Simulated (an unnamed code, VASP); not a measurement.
## One calculation of Pt, two programs

```
Pt
1.0
     2.73067    0.00000    0.00000
    -1.36534    2.36483    0.00000
     0.00000    0.00000    4.71622
Pt
2
Direct
  0.66667 0.33333 0.75000
  0.33333 0.66667 0.25000
```

Change from the starting cell: mode 1 frozen in at +0.000 Å, equal normal strain along x, y and z +0.0083.

Alike in both runs: task single point; functional LDA; k mesh 18 × 18 × 10; occupations gaussian, width 0.15 eV; no spin polarisation.

|  | VASP | unnamed code |
| --- | --- | --- |
| version | VASP 6.6.1 | unnamed code |
| potentials or method | VASP PAW LDA potentials, release 64 (Pt_sv_GW) | scalar-relativistic, plane waves, PAW |
| plane-wave cutoff (eV) | 570 | 420 |
| valence electrons in the cell | 36 | 36 |

|  | VASP | unnamed code | unnamed code less VASP |
| --- | --- | --- | --- |
| gap on the k mesh at the Fermi level (eV) | none | none | - |
| pressure (GPa) | -7.3 | -6.9 | +0.39 |
| traceless stress, the component that is largest in VASP (GPa) | 0.01 | 0.29 | +0.280 |

LDA's correlation is that of Perdew and Zunger in VASP and of Perdew and Wang (1992) in the unnamed code. A gap of «none» marks a metal or a gap that the smearing closes.

Neither program's run includes spin-orbit coupling.

Run times:

|  | VASP | unnamed code |
| --- | --- | --- |
| wall time | not given | 5.7 s |
| run on | 1 core | 1 thread |
| processor | Intel Xeon 6975P-C (Granite Rapids) | AMD EPYC 7R43 (Zen 3) |
| launch command | `mpirun -np 1 vasp_std > vasp.out` | `dft run input.yaml --threads 1 --pin off --max-ram 2048MiB --backend cpu --events-out ev --progress --plain --runs-dir out` |

Each time is that of a single run on a shared host, so it is rough. A time includes anything else that the run computed. The unnamed code was a development build.
